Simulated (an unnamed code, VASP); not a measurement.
**SnO2: VASP beside the unnamed code**

```
Sn O
1.0
     1.61709    0.93363    4.80059
    -1.61709    0.93363    4.80059
     0.00000   -1.86726    4.80059
Sn O
1 2
Cartesian
  0.0250 0.0000 7.2009
  0.0000 0.0000 3.4157
  0.0000 0.0000 10.9861
```

Change from the starting cell: all Sn atoms moved +0.025 Å, as atom 1 along Cartesian [1 0 0].

Alike in both runs: task single point; functional LDA; k mesh 12 × 12 × 12; occupations gaussian, width 0.05 eV; no spin polarisation.

|  | VASP | unnamed code |
| --- | --- | --- |
| version | VASP 6.6.1 | unnamed code |
| potentials or method | VASP PAW LDA potentials, release 64 (Sn_d, O) | scalar-relativistic, plane waves, PAW |
| plane-wave cutoff (eV) | 520 | 420 |
| valence electrons in the cell | 26 | 26 |

|  | VASP | unnamed code | unnamed code less VASP |
| --- | --- | --- | --- |
| gap on the k mesh at the Fermi level (eV) | 1.77 | 1.77 | +0.003 |
| least direct gap on the mesh (eV) | 1.90 | 1.89 | -0.004 |
| pressure (GPa) | -8.4 | -9.1 | -0.67 |
| traceless stress, the component that is largest in VASP (GPa) | 1.28 | 1.76 | +0.480 |
| rms of the force components (eV/Å) | 0.314 | 0.338 | +0.0233 |

LDA's correlation is that of Perdew and Zunger in VASP and of Perdew and Wang (1992) in the unnamed code. Atom by atom the forces differ by 0.028 eV/Å (rms over components).

How long it took:

|  | VASP | unnamed code |
| --- | --- | --- |
| wall time | not given | 33 s |
| run on | 1 core | 1 thread |
| processor | Intel Xeon 6975P-C (Granite Rapids) | AMD EPYC (Zen 3) |
| launch command | `mpirun -np 1 vasp_std > vasp.out` | `dft run input.yaml --threads 1 --pin off --max-ram 2560MiB --backend cpu --events-out ev --progress --plain --runs-dir out` |

Each run was timed once on a shared host, so it is rough. A run may also have computed things that aren't shown. The unnamed code was a development build. These times show the scale of the cost.
